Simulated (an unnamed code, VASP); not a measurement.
# One calculation of Cu, two programs

INCAR

```
PREC = Accurate
ENCUT = 520
EDIFF = 1E-7
ISMEAR = -1
SIGMA = 0.1
LREAL = False
LASPH = True
NELM = 60
ALGO = Normal
ISIF = 2
LWAVE = False
LCHARG = False
NBANDS = 18
```

Contents of KPOINTS:

```
regular mesh
0
Gamma
  16 16 9
```

File POSCAR:

```
Cu
1.0
    2.5507061417      0.0000000000      0.0000000000
   -1.2753530709      2.2089763163      0.0000000000
    0.0000000000      0.0000000000      4.1788874241
Cu
2
Direct
    0.3333333333      0.6666666667      0.2500000000
    0.6666666667      0.3333333333      0.7500000000
```

Input for the unnamed code:

```yaml
crystal:
  lattice:
    - [2.5507061417, 0.0, 0.0]
    - [-1.2753530709, 2.2089763163, 0.0]
    - [0.0, 0.0, 4.1788874241]
  atoms:
    - { symbol: Cu, position: [0.3333333333, 0.6666666667, 0.25] }
    - { symbol: Cu, position: [0.6666666667, 0.3333333333, 0.75] }
hamiltonian:
  xc: lda
  pseudopotentials:
    kind: paw
    paw:
      Cu: "pseudopotentials/Cu.paw"
basis:
  ecutwfc: 420
  fft_grid_basis: typed
kpoints:
  mp_grid: { grid: [16, 16, 9], shift: [0, 0, 0] }
magnetization:
  spin_polarized: false
scf:
  occupations: { method: fermi_dirac, width: 0.1 }
  lower_state_search: "off"
output:
  stress: true
```

Alike in both runs: task single point; functional LDA; k mesh 16 × 16 × 9; occupations fermi-dirac, width 0.1 eV; no spin polarisation.

|  | VASP | unnamed code |
| --- | --- | --- |
| version | VASP 6.6.1 | unnamed code |
| potentials or method | VASP PAW LDA potentials, release 64 (Cu), cutoff 520 eV | plane waves (420 eV) with PAW, scalar-relativistic |
| valence electrons in the cell | 22 | 38 |

The unnamed code gave:

| Quantity | Value |
| --- | --- |
| pressure (GPa) | -11.9 |
| traceless stress, the component that is largest in VASP (GPa) | -0.11 |

What did VASP give for the same quantities?

Pressure (GPa): -11.1; traceless stress, the component that is largest in VASP (GPa): -0.15.

LDA's correlation is that of Perdew and Zunger in VASP and of Perdew and Wang (1992) in the unnamed code. VASP's potentials hold 22 valence electrons a cell and the unnamed code's 38, so a difference there can come from the potentials and not from the codes.
